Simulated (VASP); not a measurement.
# AlGa14P16 (a cell with a defect) in VASP: single point with PBE

Aim: the single point of AlGa14P16 (a cell with a defect) with PBE.

Program: VASP 6.6.1. These are calculated values, not measurements. Logs are shortened: lines on timing, memory, paths and dates and some standing lists are left out, and cuts for length are marked.

## Step 1: The cell of the first run

The cell holds a defect, 31 atoms: a = 9.442 Å, b = 9.442 Å, c = 9.442 Å, α = 109.47°, β = 109.47°, γ = 109.47°.

## Step 2: Single point, PBE

The input, INCAR:

```
PREC = Accurate ; ENCUT = 400
EDIFF = 1E-6 ; ISMEAR = -1
SIGMA = 0.01 ; LREAL = Auto
LASPH = T ; NELM = 120
ALGO = Normal ; ISIF = 2
LWAVE = F ; LCHARG = F
GGA = PE ; NBANDS = 154
NELECT = 268.0 ; GGA_COMPAT = F
```

The input, KPOINTS:

```
Automatic mesh
0
Gamma
  2 2 2
  0.5 0.5 0.5
```

The input, POSCAR:

```
AlGa14P16
1.0
   -5.4516250000      5.4516250000     -5.4516250000
    5.4516250000      5.4516250000      5.4516250000
    5.4516250000     -5.4516250000     -5.4516250000
Al Ga P
1 14 16
Direct
    0.2516574100      0.4875162800      0.2519808000
   -0.0017563700      0.2338173600      0.7453887800
   -0.0013136300      0.4960065900      0.4989665400
   -0.0013960100      0.7425461800      0.2369958600
    0.2366341100     -0.0044397000      0.7456783300
    0.2514530100      0.2491985700      0.4905571600
    0.2366725300      0.7425313400     -0.0010688800
    0.4984029100     -0.0040176700      0.4987228900
    0.4902328200      0.2492073900      0.2517736200
    0.4986559100      0.4960082700     -0.0009901300
    0.5069296300      0.7573329700      0.7602389700
    0.7453521400     -0.0044361000      0.2369640800
    0.7450716000      0.2338106000     -0.0014287000
    0.7601556000      0.5042578000      0.7604813500
    0.7599180400      0.7573299900      0.5072638800
   -0.0017225800     -0.0044400800      0.7680822800
   -0.0018023000      0.2446109200      0.4966762400
   -0.0007444000      0.4935521900      0.2476547500
   -0.0017382500      0.7650032300     -0.0014193200
    0.2473060300     -0.0040939200      0.4969829100
    0.2316033100      0.2295108700      0.2319293500
    0.2473358800      0.4935440700     -0.0004219200
    0.2476647000      0.7468803200      0.7501066900
    0.4966574200     -0.0040921700      0.2476267600
    0.4963550000      0.2446076400     -0.0014812500
    0.5005809800      0.4977929700      0.7499824800
    0.4992798400      0.7458894100      0.4996043400
    0.7677567200     -0.0044500400     -0.0013995200
    0.7494344900      0.2448539600      0.7497597100
    0.7496591100      0.4977885300      0.5009047200
    0.7497819800      0.7468844900      0.2479952800
```

Potentials or basis: VASP PAW PBE potentials, release 64 (Al, Ga_d, P).

Run with:

```console
$ cat potpaw_PBE.64/Al/POTCAR potpaw_PBE.64/Ga_d/POTCAR potpaw_PBE.64/P/POTCAR > POTCAR
$ mpirun -np 1 vasp_std > vasp.out
```

OUTCAR:

```text
PREC = Accurate
   ENCUT = 400
   EDIFF = 1E-6
   ISMEAR = -1
   LREAL = Auto
   LASPH = T
   NELM = 120
   ISIF = 2
   GGA = PE
   NELECT = 268.0

 ion  position               nearest neighbor table
   1  0.252  0.488  0.252-  21 2.32  27 2.37  22 2.39  18 2.39
   2  0.998  0.234  0.745-  16 2.33  17 2.38  29 2.40  22 2.40
   3  0.999  0.496  0.499-  30 2.36  23 2.36  17 2.37  18 2.37
   4  0.999  0.743  0.237-  19 2.33  18 2.39  31 2.40  20 2.40
   5  0.237  0.996  0.746-  16 2.33  20 2.38  23 2.40  25 2.40
   6  0.251  0.249  0.491-  21 2.32  26 2.38  17 2.40  20 2.40
   7  0.237  0.743  0.999-  19 2.33  22 2.39  23 2.40  24 2.40
   8  0.498  0.996  0.499-  29 2.36  24 2.37  20 2.37  27 2.37
   9  0.490  0.249  0.252-  21 2.32  30 2.38  25 2.40  24 2.40
  10  0.499  0.496  0.999-  26 2.36  31 2.36  25 2.37  22 2.37
  11  0.507  0.757  0.760-  28 2.33  23 2.39  26 2.40  27 2.40
  12  0.745  0.996  0.237-  28 2.33  24 2.38  31 2.40  17 2.40
  13  0.745  0.234  0.999-  28 2.33  25 2.38  29 2.40  18 2.40
  14  0.760  0.504  0.760-  19 2.33  29 2.38  26 2.40  30 2.40
  15  0.760  0.757  0.507-  16 2.33  31 2.39  30 2.40  27 2.40
  16  0.998  0.996  0.768-  15 2.33   5 2.33   2 2.33
  17  0.998  0.245  0.497-   3 2.37   2 2.38   6 2.40  12 2.40
  18  0.999  0.494  0.248-   3 2.37   4 2.39   1 2.39  13 2.40
  19  0.998  0.765  0.999-  14 2.33   7 2.33   4 2.33
  20  0.247  0.996  0.497-   8 2.37   5 2.38   4 2.40   6 2.40
  21  0.232  0.230  0.232-   1 2.32   6 2.32   9 2.32
  22  0.247  0.494  1.000-  10 2.37   7 2.39   1 2.39   2 2.40
  23  0.248  0.747  0.750-   3 2.36  11 2.39   5 2.40   7 2.40
  24  0.497  0.996  0.248-   8 2.37  12 2.38   7 2.40   9 2.40
  25  0.496  0.245  0.999-  10 2.37  13 2.38   9 2.40   5 2.40
  26  0.501  0.498  0.750-  10 2.36   6 2.38  14 2.40  11 2.40
  27  0.499  0.746  0.500-   8 2.37   1 2.37  11 2.40  15 2.40
  28  0.768  0.996  0.999-  11 2.33  12 2.33  13 2.33
  29  0.749  0.245  0.750-   8 2.36  14 2.38   2 2.40  13 2.40
  30  0.750  0.498  0.501-   3 2.36   9 2.38  14 2.40  15 2.40
  31  0.750  0.747  0.248-  10 2.36  15 2.39  12 2.40   4 2.40

  LATTYP: Found a body centered cubic cell.
 ALAT       =    10.9032500000

  Lattice vectors:

 A1 = (  -5.4516250000,   5.4516250000,  -5.4516250000)
 A2 = (   5.4516250000,   5.4516250000,   5.4516250000)
 A3 = (   5.4516250000,  -5.4516250000,  -5.4516250000)

Analysis of symmetry for initial positions (statically):
=====================================================================
 Subroutine PRICEL returns:
 Original cell was already a primitive cell.

 Routine SETGRP: Setting up the symmetry group for a
 body centered cubic supercell.

 Subroutine GETGRP returns: Found  1 space group operations
 (whereof  1 operations were pure point group operations)
 out of a pool of 48 trial point group operations.

The static configuration has the point symmetry C_1 .

Analysis of symmetry for dynamics (positions and initial velocities):
=====================================================================
 Subroutine PRICEL returns:
 Original cell was already a primitive cell.

 Routine SETGRP: Setting up the symmetry group for a
 body centered cubic supercell.

 Subroutine GETGRP returns: Found  1 space group operations
 (whereof  1 operations were pure point group operations)
 out of a pool of 48 trial point group operations.

The dynamic configuration has the point symmetry C_1 .

 Subroutine INISYM returns: Found  1 space group operations
 (whereof  1 operations are pure point group operations),
 and found     1 'primitive' translations

----------------------------------------------------------------------------------------

                                     Primitive cell

  volume of cell :     648.0939

  direct lattice vectors                    reciprocal lattice vectors
    -5.451625000  5.451625000 -5.451625000     0.000000000  0.091715773 -0.091715773
     5.451625000  5.451625000  5.451625000     0.091715773  0.091715773  0.000000000
     5.451625000 -5.451625000 -5.451625000     0.091715773  0.000000000 -0.091715773

  length of vectors
     9.442491484  9.442491484  9.442491484     0.129705690  0.129705690  0.129705690

  position of ions in fractional coordinates (direct lattice)
     0.251657410  0.487516280  0.251980800
     0.998243630  0.233817360  0.745388780
     0.998686370  0.496006590  0.498966540
     0.998603990  0.742546180  0.236995860
     0.236634110  0.995560300  0.745678330
     0.251453010  0.249198570  0.490557160
[... 23 lines left out ...]
     0.749659110  0.497788530  0.500904720
     0.749781980  0.746884490  0.247995280

  ion indices of the primitive-cell ions
   primitive index   ion index
                 1           1
                 2           2
                 3           3
                 4           4
                 5           5
                 6           6
[... 23 lines left out ...]
                30          30
                31          31

----------------------------------------------------------------------------------------

 KPOINTS: Automatic mesh

Automatic generation of k-mesh.
 Grid dimensions read from file:
 generate k-points for:    2    2    2

 Generating k-lattice:

  Cartesian coordinates                     Fractional coordinates (reciprocal lattice)
     0.000000000  0.045857886 -0.045857886     0.500000000  0.000000000  0.000000000
     0.045857886  0.045857886  0.000000000     0.000000000  0.500000000  0.000000000
     0.045857886  0.000000000 -0.045857886     0.000000000  0.000000000  0.500000000

  Length of vectors
     0.064852845  0.064852845  0.064852845

  Shift w.r.t. Gamma in fractional coordinates (k-lattice)
     0.500000000  0.500000000  0.500000000

 Subroutine IBZKPT returns following result:
 ===========================================

 Found      4 irreducible k-points:

 Following reciprocal coordinates:
            Coordinates               Weight
  0.250000  0.250000  0.250000      2.000000
 -0.250000  0.250000  0.250000      2.000000
  0.250000 -0.250000  0.250000      2.000000
  0.250000  0.250000 -0.250000      2.000000
   k-points           NKPTS =      4   k-points in BZ     NKDIM =      4   number of bands    NBANDS=    154
   number of dos      NEDOS =    301   number of ions     NIONS =     31
   total plane-waves  NPLWV = 262144
   dimension x,y,z NGX =    64 NGY =   64 NGZ =   64
   dimension x,y,z NGXF=   128 NGYF=  128 NGZF=  128
   ions per type =               1  14  16
   NGX,Y,Z   is equivalent  to a cutoff of  11.27, 11.27, 11.27 a.u.
   NGXF,Y,Z  is equivalent  to a cutoff of  22.54, 22.54, 22.54 a.u.
 SYSTEM =  unknown system
   PREC   = accura    normal or accurate (medium, high low for compatibility)
   ISTART =      0    job   : 0-new  1-cont  2-samecut
   ICHARG =      2    charge: 1-file 2-atom 10-const
   ISPIN  =      1    spin polarized calculation?
   LNONCOLLINEAR =      F non collinear calculations
   LSORBIT =      F    spin-orbit coupling
   LASPH  =      T    aspherical Exc in radial PAW
   ENCUT  =  400.0 eV  29.40 Ry    5.42 a.u.  15.40 15.40 15.40*2*pi/ulx,y,z
   NELM   =    120;   NELMIN=  2; NELMDL= -5     # of ELM steps
   EDIFF  = 0.1E-05   stopping-criterion for ELM
   LREAL  =      T    real-space projection
   EDIFFG = 0.1E-04   stopping-criterion for IOM
   NSW    =      0    number of steps for IOM
   IBRION =     -1    ionic relax: 0-MD 1-quasi-New 2-CG
   NFREE  =      0    steps in history (QN), initial steepest desc. (CG)
   ISIF   =      2    stress and relaxation
   ISYM   =      2    0-nonsym 1-usesym 2-fastsym
   POTIM  = 0.5000    time-step for ionic-motion
   TEBEG  =    0.0;   TEEND  =   0.0 temperature during run
   PSTRESS=    0.0 pullay stress
   NELECT =     268.0000    total number of electrons
   NUPDOWN=      -1.0000    fix difference up-down
   EMIN   =  10.00;   EMAX   =-10.00  energy-range for DOS
   EFERMI =   0.00;   METHOD = LEGACY
   ISMEAR =    -1;   SIGMA  =   0.01  broadening in eV -4-tet -1-fermi 0-gaus
   EFERMI_NEDOS =   21; number of points for ismear=-14 and -15
   IALGO  =     38    algorithm
   IMIX   =      4    mixing-type and parameters
     AMIX     =   0.40;   BMIX     =  1.00
     AMIX_MAG =   1.60;   BMIX_MAG =  1.00
  volume/ion in A,a.u.               =      20.91       141.08
  Fermi-wavevector in a.u.,A,eV,Ry     =   1.219665  2.304832 20.239782  1.487582
  Thomas-Fermi vector in A             =   2.354909
   LORBIT       =      0    0 simple, 1 ext, 2 COOP (PROOUT), +10 PAW based schemes
   GGA     = PE    functional components
   LHFCALC =     F    Hartree Fock is set to
   AEXX    =    0.0000 exact exchange contribution
   IVDW    =     0    specifies the selected vdW correction
   LEPSILON=     F    determine dielectric tensor
   LRPA    =     F    only Hartree local field effects (RPA)
 non-spin polarized calculation
  energy-cutoff  :      400.00
  volume of cell :      648.09
 maximum number of plane-waves:     11800
 NGX is ok and might be reduce to    64
   NGX = 31   NGY = 31   NGZ = 31

 number of electron     268.0000000 magnetization

 Free energy of the ion-electron system (eV)
  ---------------------------------------------------
  ext. energy  EPLUGINS =         0.00000000
  ---------------------------------------------------
  free energy    TOTEN  =      -126.78768971 eV

  energy without entropy =     -126.78768971  energy(sigma->0) =     -126.78768971

 E-fermi :   4.7402     XC(G=0):  -9.7458

 val. band max:        4.4640165588   @ k =   0.2500   0.2500   0.2500
 cond. band min:       6.0499915510   @ k =   0.2500  -0.2500   0.2500
 fundamental gap:      1.5859749922
 Fermi energy:         4.7402342921

 k-point     1 :       0.2500    0.2500    0.2500
  band No.  band energies     occupation
      1     -10.3450      2.00000
      2     -10.3442      2.00000
      3     -10.3431      2.00000
      4     -10.3426      2.00000
      5     -10.3406      2.00000
      6     -10.3396      2.00000
[... 138 lines left out ...]
    145       6.8263      0.00000
    146       6.9058      0.00000

 k-point     2 :      -0.2500    0.2500    0.2500
  band No.  band energies     occupation
      1     -10.3473      2.00000
      2     -10.3460      2.00000
      3     -10.3446      2.00000
      4     -10.3414      2.00000
      5     -10.3386      2.00000
      6     -10.3382      2.00000
[... 138 lines left out ...]
    145       7.4684      0.00000
    146       7.6069      0.00000

 k-point     3 :       0.2500   -0.2500    0.2500
  band No.  band energies     occupation
      1     -10.3475      2.00000
      2     -10.3452      2.00000
      3     -10.3446      2.00000
      4     -10.3411      2.00000
      5     -10.3382      2.00000
      6     -10.3380      2.00000
[... 138 lines left out ...]
    145       7.4715      0.00000
    146       7.6052      0.00000

 k-point     4 :       0.2500    0.2500   -0.2500
  band No.  band energies     occupation
      1     -10.3473      2.00000
      2     -10.3460      2.00000
      3     -10.3446      2.00000
      4     -10.3414      2.00000
      5     -10.3386      2.00000
      6     -10.3382      2.00000
[... 138 lines left out ...]
    145       7.4684      0.00000
    146       7.6069      0.00000
 [bands above 146 left out]

------------------------ aborting loop because EDIFF is reached ----------------------------------------

  FORCE on cell =-STRESS in cart. coord.  units (eV):
  Direction    XX          YY          ZZ          XY          YZ          ZX
  --------------------------------------------------------------------------------------
  -------------------------------------------------------------------------------------
  Total       31.1473805     31.1490777     31.1355029      0.0344186     -0.0182993     -0.0187162
  in kB       77.0006154     77.0048111     76.9712523      0.0850875     -0.0452384     -0.0462691
  external PRESSURE =      76.9922263 kB  Pullay stress =       0.0000000 kB

 VOLUME and BASIS-vectors are now :
 -----------------------------------------------------------------------------
  energy-cutoff  :      400.00
  volume of cell :      648.09
      direct lattice vectors                 reciprocal lattice vectors
    -5.451625000  5.451625000 -5.451625000     0.000000000  0.091715773 -0.091715773
     5.451625000  5.451625000  5.451625000     0.091715773  0.091715773  0.000000000
     5.451625000 -5.451625000 -5.451625000     0.091715773  0.000000000 -0.091715773

 POSITION                                       TOTAL-FORCE (eV/Angst)
 -----------------------------------------------------------------------------------
      2.65952      2.65599     -0.08789         0.017429      0.017602      0.007558
     -0.10379      2.65315     -8.23095        -0.011097      0.010421      0.006437
     -0.02024      5.42833     -5.46060        -0.004517     -0.001224      0.000732
     -0.10392      8.20009     -2.68794        -0.010101     -0.009469     -0.012786
      8.20254      2.65230      0.07222        -0.014774      0.016385      0.023829
      2.66204      0.05503     -2.68662         0.019776      0.005659     -0.025115
[... 23 lines left out ...]
      1.35764      4.06987     -4.10385        -0.007997     -0.023376      0.033554
      1.33618      6.80729     -1.36777         0.024469     -0.011815     -0.030257
 -----------------------------------------------------------------------------------
    total drift:                               -0.000981     -0.003858      0.000444

  FREE ENERGIE OF THE ION-ELECTRON SYSTEM (eV)
  ---------------------------------------------------
  free  energy   TOTEN  =      -126.7876897088 eV

  energy  without entropy=     -126.7876897088  energy(sigma->0) =     -126.78768971
```

Wall time 20 min (1 thread of Intel Xeon 8259CL, shared host); peak memory 0.65 GiB.

Results:

```
Free energy   : -126.7877 eV
Largest force : 0.192 eV/Å
```

Forces in eV/Å, atoms in the order of the input:
```
Al   0.017  0.018  0.008
Ga  -0.011  0.010  0.006
Ga  -0.005 -0.001  0.001
Ga  -0.010 -0.009 -0.013
Ga  -0.015  0.016  0.024
Ga   0.020  0.006 -0.025
Ga  -0.009 -0.010 -0.012
Ga  -0.001 -0.001  0.004
Ga   0.006  0.019 -0.025
Ga  -0.001 -0.005  0.001
Ga   0.014 -0.014  0.009
Ga   0.015 -0.014  0.024
Ga   0.011 -0.012  0.007
Ga  -0.015 -0.014 -0.018
Ga  -0.014  0.015  0.009
P    0.104 -0.102 -0.097
P    0.011 -0.021 -0.029
P    0.010  0.023  0.024
P    0.102  0.102  0.100
P    0.018 -0.020 -0.003
P   -0.113 -0.113  0.106
P    0.023  0.010  0.024
P   -0.012  0.024 -0.030
P   -0.020  0.018 -0.002
P   -0.021  0.011 -0.029
P   -0.023 -0.008  0.034
P   -0.016 -0.016 -0.004
P   -0.102  0.104 -0.097
P    0.020  0.019  0.001
P   -0.008 -0.023  0.034
P    0.024 -0.012 -0.030
```

Caveat: the cell carries a net charge on a neutralising background, which shifts energy and pressure; the cell is charged against a uniform background, so pressure and absolute levels hang on convention.
